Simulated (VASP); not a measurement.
A run of VASP 6.6.1 is set up as follows.

INCAR

```
ALGO = Normal
EDIFF = 1E-6
EDIFFG = -0.01
ENCUT = 600
GGA = PE
IBRION = 2
ISIF = 3
ISMEAR = 0
LASPH = True
LCHARG = False
LREAL = False
LWAVE = False
NELM = 80
NSW = 100
PREC = Accurate
SIGMA = 0.02
```

The input KPOINTS:

```
k-points
0
Gamma
  6 6 2
```

The input POSCAR:

```
Mg2CdTe3
1.0
    4.6334553000      0.0000000000      0.0000000000
   -2.3167277000      4.0126900000      0.0000000000
    0.0000000000      0.0000000000     22.6465913000
Mg Cd Te
4 2 6
Direct
    0.3333333000      0.6666667000      0.6642390000
    0.3333333000      0.6666667000      0.9994670000
    0.6666667000      0.3333333000      0.1642390000
    0.6666667000      0.3333333000      0.4994670000
    0.3333333000      0.6666667000      0.3332200000
    0.6666667000      0.3333333000      0.8332200000
    0.3333333000      0.6666667000      0.1242230000
    0.3333333000      0.6666667000      0.4597560000
    0.3333333000      0.6666667000      0.7890940000
    0.6666667000      0.3333333000      0.2890940000
    0.6666667000      0.3333333000      0.6242230000
    0.6666667000      0.3333333000      0.9597560000
```

Potentials or basis: VASP PAW PBE potentials, release 64 (Mg, Cd, Te).

Command:

```sh
$ cat potpaw_PBE.64/Mg/POTCAR potpaw_PBE.64/Cd/POTCAR potpaw_PBE.64/Te/POTCAR > POTCAR
$ mpirun -np 1 vasp_std > vasp.out
```

(1) What does it give for the band gap on the k mesh?

(2) Estimate the relaxed cell.

## Answers

(1) 1.48 eV.

(2) a = 4.634 Å, b = 4.634 Å, c = 22.654 Å, α = 90.00°, β = 90.00°, γ = 120.00°.

Caveat: spin-orbit coupling is left out, which moves the levels of the heavy elements.

Timing: the PBE cell relaxation behind this (12 atoms in its input) took 7.5 min of wall time on one MPI rank of AMD EPYC 9R45 (Zen 5). The host was shared, so the time is rough.
